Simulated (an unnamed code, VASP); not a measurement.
**One calculation of Zn2Ga2O3, two programs**

INCAR

```
SYSTEM = Zn2Ga2O3
PREC = Accurate
ENCUT = 520
EDIFF = 1E-6
ISMEAR = 0
SIGMA = 0.1
LREAL = .FALSE.
LASPH = .TRUE.
NELM = 150
ALGO = Normal
ISIF = 2
LWAVE = .FALSE.
LCHARG = .FALSE.
ISPIN = 2
MAGMOM = 0 0 0 0 1 1 1
LORBIT = 11
GGA = PE
NBANDS = 47
```

The input KPOINTS:

```
regular mesh
0
G
  6 6 2
  0 0 0
```

File POSCAR:

```
Zn2Ga2O3
1.0
    2.9800432706      0.0000000000      0.0000000000
   -1.4900216353      2.5807931767      0.0000000000
    0.0000000000      0.0000000000     13.4433849451
Zn Ga O
2 2 3
Direct
    0.3333333333      0.6666666667      0.4158322161
    0.6666666667      0.3333333333      0.5841677839
    0.3333333333      0.6666666667      0.1055285929
    0.6666666667      0.3333333333      0.8944714071
    0.6666666667      0.3333333333      0.1637203570
    0.3333333333      0.6666666667      0.8362796430
    0.0000000000      0.0000000000      0.0000000000
```

Input for the unnamed code:

```yaml
crystal:
  lattice:
    - [2.9800432706, 0.0, 0.0]
    - [-1.4900216353, 2.5807931767, 0.0]
    - [0.0, 0.0, 13.4433849451]
  atoms:
    - { symbol: Zn, position: [0.3333333333, 0.6666666667, 0.4158322161] }
    - { symbol: Zn, position: [0.6666666667, 0.3333333333, 0.5841677839] }
    - { symbol: Ga, position: [0.3333333333, 0.6666666667, 0.1055285929] }
    - { symbol: Ga, position: [0.6666666667, 0.3333333333, 0.8944714071] }
    - { symbol: O, position: [0.6666666667, 0.3333333333, 0.163720357], spin: 1.0 }
    - { symbol: O, position: [0.3333333333, 0.6666666667, 0.836279643], spin: 1.0 }
    - { symbol: O, position: [0.0, 0.0, 0.0], spin: 1.0 }
basis:
  ecutwfc: 420
kpoints:
  mp_grid: { grid: [6, 6, 2] }
hamiltonian:
  xc: pbe
scf:
  occupations: { method: gaussian, width: 0.1 }
  lower_state_search: "off"
output:
  forces: true
  stress: true
  eigenvalues: true
  populations: true
magnetization:
  spin_polarized: true
```

Alike in both runs: task single point; functional PBE; k mesh 6 × 6 × 2; occupations gaussian, width 0.1 eV; collinear spin.

```csv
,VASP,unnamed code
version,VASP 6.6.1,unnamed code
potentials or method,"VASP PAW PBE potentials, release 64 (Zn, Ga_d, O)","scalar-relativistic, plane waves, PAW"
plane-wave cutoff (eV),520,420
valence electrons in the cell,68,68
```

```tsv
	VASP	unnamed code	unnamed code less VASP
gap on the k mesh at the Fermi level (eV)	none	none	-
pressure (GPa)	0.9	0.5	-0.47
traceless stress, the component that is largest in VASP (GPa)	0.54	0.75	+0.209
rms of the force components (eV/Å)	0.080	0.078	-0.0017
net moment per atom (μB)	0.00	0.00	0.000
```

Atom by atom the forces differ by 0.013 eV/Å (rms over components). A gap of «none» marks a metal or a gap that the smearing closes. With one functional, cell and mesh, what is left measures potentials, basis and numerics. The unnamed code's warnings: seeded moment not kept.

The k mesh is coarse, so the values compare programs but aren't converged.

Cost of the runs:

- unnamed code: 22 s of wall time on 1 thread of an Intel Xeon at 2.7 GHz, started by `dft run input.yaml --threads 1 --pin off --max-ram 2560MiB --backend cpu --events-out ev --progress --plain --runs-dir out`.

Each run was timed once on a shared host, so it is rough. A time includes anything else that the run computed. The unnamed code was a development build.
